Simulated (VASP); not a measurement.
# BiF3 in VASP: a series of runs

The runs below take BiF3 through single point, with PBE.

Program: VASP 6.6.1. These are calculated values, not measurements. Logs are shortened: lines on timing, memory, paths and dates and some standing lists are left out, and cuts for length are marked.

### 1 The cell of the first run

The cell holds a molecule in a box, 4 atoms: a = 11.650 Å, b = 12.060 Å, c = 10.010 Å, α = 90.00°, β = 90.00°, γ = 90.00°.

### 2 Single point, PBE

INCAR reads:

```
ALGO = Normal
EDIFF = 1E-6
ENCUT = 520
GGA = PE
ISIF = 2
ISMEAR = 0
LASPH = T
LCHARG = F
LREAL = F
LWAVE = F
NBANDS = 26
NELM = 100
PREC = Accurate
SIGMA = 0.01
```

KPOINTS reads:

```
k-points
0
Gamma
  1 1 1
```

POSCAR reads:

```
BiF3
1.0
   11.6500000000      0.0000000000      0.0000000000
    0.0000000000     12.0600000000      0.0000000000
    0.0000000000      0.0000000000     10.0100000000
Bi F
1 3
Direct
    0.4621261800      0.5000597000      0.5507812200
    0.6138437800      0.5000605300      0.4495504500
    0.3862660900      0.6269842500      0.4495504500
    0.3862678100      0.3731343300      0.4495504500
```

Potentials or basis: VASP PAW PBE potentials, release 64 (Bi_d, F).

Launch:

```console
> cat potpaw_PBE.64/Bi_d/POTCAR potpaw_PBE.64/F/POTCAR > POTCAR
> mpirun -np 1 vasp_gam > vasp.out
```

OUTCAR:

```text
EDIFF = 1E-6
   ENCUT = 520
   GGA = PE
   ISIF = 2
   ISMEAR = 0
   LASPH = T
   LREAL = F
   NELM = 100
   PREC = Accurate

 ion  position               nearest neighbor table
   1  0.462  0.500  0.551-   2 2.04   4 2.04   3 2.04
   2  0.614  0.500  0.450-   1 2.04
   3  0.386  0.627  0.450-   1 2.04
   4  0.386  0.373  0.450-   1 2.04

  LATTYP: Found a simple orthorhombic cell.
 ALAT       =    10.0100000000
 B/A-ratio  =     1.1638361638
 C/A-ratio  =     1.2047952048

  Lattice vectors:

 A1 = (   0.0000000000,   0.0000000000,  10.0100000000)
 A2 = (  11.6500000000,   0.0000000000,   0.0000000000)
 A3 = (   0.0000000000,  12.0600000000,   0.0000000000)

Analysis of symmetry for initial positions (statically):
=====================================================================
 Subroutine PRICEL returns:
 Original cell was already a primitive cell.

 Routine SETGRP: Setting up the symmetry group for a
 simple orthorhombic supercell.

 Subroutine GETGRP returns: Found  2 space group operations
 (whereof  1 operations were pure point group operations)
 out of a pool of  8 trial point group operations.

The static configuration has the point symmetry C_1 .
 The point group associated with its full space group is C_1h.

Analysis of symmetry for dynamics (positions and initial velocities):
=====================================================================
 Subroutine PRICEL returns:
 Original cell was already a primitive cell.

 Routine SETGRP: Setting up the symmetry group for a
 simple orthorhombic supercell.

 Subroutine GETGRP returns: Found  2 space group operations
 (whereof  1 operations were pure point group operations)
 out of a pool of  8 trial point group operations.

The dynamic configuration has the point symmetry C_1 .
 The point group associated with its full space group is C_1h.

 Subroutine INISYM returns: Found  2 space group operations
 (whereof  1 operations are pure point group operations),
 and found     1 'primitive' translations

----------------------------------------------------------------------------------------

                                     Primitive cell

  volume of cell :    1406.3950

  direct lattice vectors                    reciprocal lattice vectors
    11.650000000  0.000000000  0.000000000     0.085836910  0.000000000  0.000000000
     0.000000000 12.060000000  0.000000000     0.000000000  0.082918740  0.000000000
     0.000000000  0.000000000 10.010000000     0.000000000  0.000000000  0.099900100

  length of vectors
    11.650000000 12.060000000 10.010000000     0.085836910  0.082918740  0.099900100

  position of ions in fractional coordinates (direct lattice)
     0.462126180  0.500059700  0.550781220
     0.613843780  0.500060530  0.449550450
     0.386266090  0.626984250  0.449550450
     0.386267810  0.373134330  0.449550450

  ion indices of the primitive-cell ions
   primitive index   ion index
                 1           1
                 2           2
                 3           3
                 4           4

----------------------------------------------------------------------------------------

 KPOINTS: k-points

Automatic generation of k-mesh.
 Grid dimensions read from file:
 generate k-points for:    1    1    1

 Generating k-lattice:

  Cartesian coordinates                     Fractional coordinates (reciprocal lattice)
     0.085836910  0.000000000  0.000000000     1.000000000  0.000000000  0.000000000
     0.000000000  0.082918740  0.000000000     0.000000000  1.000000000  0.000000000
     0.000000000  0.000000000  0.099900100     0.000000000  0.000000000  1.000000000

  Length of vectors
     0.085836910  0.082918740  0.099900100

  Shift w.r.t. Gamma in fractional coordinates (k-lattice)
     0.000000000  0.000000000  0.000000000

 Subroutine IBZKPT returns following result:
 ===========================================

 Found      1 irreducible k-points:

 Following reciprocal coordinates:
            Coordinates               Weight
  0.000000  0.000000  0.000000      1.000000
   k-points           NKPTS =      1   k-points in BZ     NKDIM =      1   number of bands    NBANDS=     26
   number of dos      NEDOS =    301   number of ions     NIONS =      4
   total plane-waves  NPLWV = 648000
   dimension x,y,z NGX =    90 NGY =   90 NGZ =   80
   dimension x,y,z NGXF=   180 NGYF=  180 NGZF=  160
   ions per type =               1   3
   NGX,Y,Z   is equivalent  to a cutoff of  12.84, 12.41, 13.29 a.u.
   NGXF,Y,Z  is equivalent  to a cutoff of  25.69, 24.81, 26.57 a.u.
 SYSTEM =  unknown system
   PREC   = accura    normal or accurate (medium, high low for compatibility)
   ISTART =      0    job   : 0-new  1-cont  2-samecut
   ICHARG =      2    charge: 1-file 2-atom 10-const
   ISPIN  =      1    spin polarized calculation?
   LNONCOLLINEAR =      F non collinear calculations
   LSORBIT =      F    spin-orbit coupling
   LASPH  =      T    aspherical Exc in radial PAW
   ENCUT  =  520.0 eV  38.22 Ry    6.18 a.u.  21.66 22.42 18.61*2*pi/ulx,y,z
   NELM   =    100;   NELMIN=  2; NELMDL= -5     # of ELM steps
   EDIFF  = 0.1E-05   stopping-criterion for ELM
   LREAL  =      F    real-space projection
   EDIFFG = 0.1E-04   stopping-criterion for IOM
   NSW    =      0    number of steps for IOM
   IBRION =     -1    ionic relax: 0-MD 1-quasi-New 2-CG
   NFREE  =      0    steps in history (QN), initial steepest desc. (CG)
   ISIF   =      2    stress and relaxation
   ISYM   =      2    0-nonsym 1-usesym 2-fastsym
   POTIM  = 0.5000    time-step for ionic-motion
   TEBEG  =    0.0;   TEEND  =   0.0 temperature during run
   PSTRESS=    0.0 pullay stress
   NELECT =      36.0000    total number of electrons
   NUPDOWN=      -1.0000    fix difference up-down
   EMIN   =  10.00;   EMAX   =-10.00  energy-range for DOS
   EFERMI =   0.00;   METHOD = LEGACY
   ISMEAR =     0;   SIGMA  =   0.01  broadening in eV -4-tet -1-fermi 0-gaus
   EFERMI_NEDOS =   21; number of points for ismear=-14 and -15
   IALGO  =     38    algorithm
   IMIX   =      4    mixing-type and parameters
     AMIX     =   0.40;   BMIX     =  1.00
     AMIX_MAG =   1.60;   BMIX_MAG =  1.00
  volume/ion in A,a.u.               =     351.60      2372.71
  Fermi-wavevector in a.u.,A,eV,Ry     =   0.482473  0.911742  3.167170  0.232780
  Thomas-Fermi vector in A             =   1.481121
   LORBIT       =      0    0 simple, 1 ext, 2 COOP (PROOUT), +10 PAW based schemes
   GGA     = PE    functional components
   LHFCALC =     F    Hartree Fock is set to
   AEXX    =    0.0000 exact exchange contribution
   IVDW    =     0    specifies the selected vdW correction
   LEPSILON=     F    determine dielectric tensor
   LRPA    =     F    only Hartree local field effects (RPA)
 non-spin polarized calculation
 Gauss-broadening in eV      SIGMA  =   0.01
  energy-cutoff  :      520.00
  volume of cell :     1406.39
 maximum number of plane-waves:     18954
 NGX is ok and might be reduce to    90

 number of electron      35.9999980 magnetization

 Free energy of the ion-electron system (eV)
  ---------------------------------------------------
  ext. energy  EPLUGINS =         0.00000000
  ---------------------------------------------------
  free energy    TOTEN  =       -17.46585763 eV

  energy without entropy =      -17.46585763  energy(sigma->0) =      -17.46585763

 E-fermi :  -8.1884     XC(G=0):  -0.8979

 val. band max:       -8.2686221126   @ k =   0.0000   0.0000   0.0000
 cond. band min:      -2.3024769708   @ k =   0.0000   0.0000   0.0000
 fundamental gap:      5.9661451418
 Fermi energy:        -8.1884344703

 k-point     1 :       0.0000    0.0000    0.0000
  band No.  band energies     occupation
      1     -29.6750      2.00000
      2     -29.6740      2.00000
      3     -28.8365      2.00000
      4     -28.7269      2.00000
      5     -28.7267      2.00000
      6     -28.1933      2.00000
[... 18 lines left out ...]
     25       1.1591      0.00000
     26       1.2298      0.00000

------------------------ aborting loop because EDIFF is reached ----------------------------------------

  FORCE on cell =-STRESS in cart. coord.  units (eV):
  Direction    XX          YY          ZZ          XY          YZ          ZX
  --------------------------------------------------------------------------------------
  -------------------------------------------------------------------------------------
  Total       -0.6596912     -0.6668732     -0.3762264      0.0000000      0.0000000     -0.0050858
  in kB       -0.7515259     -0.7597077     -0.4286004      0.0000000      0.0000000     -0.0057938
  external PRESSURE =      -0.6466113 kB  Pullay stress =       0.0000000 kB

 VOLUME and BASIS-vectors are now :
 -----------------------------------------------------------------------------
  energy-cutoff  :      520.00
  volume of cell :     1406.39
      direct lattice vectors                 reciprocal lattice vectors
    11.650000000  0.000000000  0.000000000     0.085836910  0.000000000  0.000000000
     0.000000000 12.060000000  0.000000000     0.000000000  0.082918740  0.000000000
     0.000000000  0.000000000 10.010000000     0.000000000  0.000000000  0.099900100

 POSITION                                       TOTAL-FORCE (eV/Angst)
 -----------------------------------------------------------------------------------
      5.38377      6.03072      5.51332        -0.006538      0.000000     -0.137830
      7.15128      6.03073      4.50000        -0.197244      0.000000      0.044809
      4.50000      7.56143      4.50000         0.101891     -0.176172      0.046511
      4.50002      4.50000      4.50000         0.101891      0.176172      0.046511
 -----------------------------------------------------------------------------------
    total drift:                                0.000438      0.000097     -0.000589

  FREE ENERGIE OF THE ION-ELECTRON SYSTEM (eV)
  ---------------------------------------------------
  free  energy   TOTEN  =       -17.4658576263 eV

  energy  without entropy=      -17.4658576263  energy(sigma->0) =      -17.46585763
```

Run time: 2.1 min. Hardware: 1 thread of Intel Xeon Platinum 8259CL at 2.50GHz (Skylake/Cascade Lake), shared host; peak memory 1 GiB.

What came out:

- Free energy: -17.4659 eV
- Largest force: 0.209 eV/Å
- Gap between the frontier levels: 5.97 eV

Forces on the atoms (eV/Å):
```
Bi  -0.007  0.000 -0.138
F   -0.197  0.000  0.045
F    0.102 -0.176  0.047
F    0.102  0.176  0.047
```

Levels at points of the mesh, in eV from the valence-band top:
```tsv
k point	band 14	band 15	band 16	band 17	band 18	band 19	band 20	band 21	band 22	band 23
(0.00, 0.00, 0.00)	-0.72	-0.52	-0.52	-0.43	0.00	5.97	5.97	6.09	8.08	9.31
```

Caveat: spin-orbit coupling is left out, which moves the levels of the heavy elements.

### 3 Single point, PBE, non-collinear spin, zero start, spin-orbit coupling

INCAR reads:

```
PREC = Accurate ; ENCUT = 520
EDIFF = 1E-6 ; ISMEAR = 0
SIGMA = 0.01 ; LREAL = F
LASPH = T ; NELM = 150
ALGO = Normal ; ISIF = 2
LWAVE = F ; LCHARG = F
MAGMOM = 0 0 0 0 0 0 0 0 0 0 0 0 ; LORBIT = 11
LSORBIT = T ; GGA_COMPAT = F
LORBMOM = T ; GGA = PE
NBANDS = 50
```

KPOINTS reads:

```
Automatic mesh
0
Gamma
  1 1 1
```

POSCAR is that of step 2.

Potentials or basis: VASP PAW PBE potentials, release 64 (Bi_d, F).

Launch:

```console
> cat potpaw_PBE.64/Bi_d/POTCAR potpaw_PBE.64/F/POTCAR > POTCAR
> mpirun -np 1 vasp_ncl > vasp.out
```

Wall time 12 min (1 thread of Intel Xeon Platinum 8259CL at 2.50GHz (Skylake/Cascade Lake), shared host); peak memory 3.3 GiB.

Results (log left out):

```
Free energy                                           : -17.9760 eV
Largest force                                         : 0.197 eV/Å
Net moment                                            : 0.00 μB per cell
Valence electrons inside the program's atomic spheres : Bi 12.62; F 6.04
```

Forces on the atoms (eV/Å):
```
Bi  -0.006  0.000 -0.085
F   -0.189  0.000  0.027
F    0.098 -0.169  0.029
F    0.098  0.169  0.029
```

Moments on the atoms (μB; x, y, z):
```
Bi  0.00 0.00 0.00
F   0.00 0.00 0.00
F   0.00 0.00 0.00
F   0.00 0.00 0.00
```
